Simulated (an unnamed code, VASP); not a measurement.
PtSO in VASP and in the unnamed code

```xyz
3
Lattice="3.3429 0.0000 0.0000 -1.6715 2.8950 0.0000 0.0000 0.0000 29.1078" Properties=species:S:1:pos:R:3 pbc="T T T"
Pt    0.0000    0.0000    9.0788
O     0.0000    1.9300   10.0434
S     1.6715    0.9650    7.8778
```

Alike in both runs: task single point; functional PBE0; k mesh 6 × 6 × 1; no spin polarisation.

```csv
,VASP,unnamed code
version,VASP 6.6.1,unnamed code
potentials or method,"VASP PAW PBE potentials, release 64 (Pt, O, S)","plane waves, PAW"
plane-wave cutoff (eV),520,420
occupations,"gaussian, width 0.01 eV",fixed
valence electrons in the cell,22,30
```

|  | VASP | unnamed code | unnamed code less VASP |
| --- | --- | --- | --- |
| gap on the k mesh at the Fermi level (eV) | 3.22 | 3.24 | +0.021 |
| rms of the force components (eV/Å) | 0.179 | 0.201 | +0.0218 |

Atom by atom the forces differ by 0.029 eV/Å (rms over components). VASP's potentials hold 22 valence electrons a cell and the unnamed code's 30, so a difference there can come from the potentials and not from the codes. The unnamed code's warnings: stress exchange threshold loose, stress scf threshold loose.

Spin-orbit coupling is off throughout.
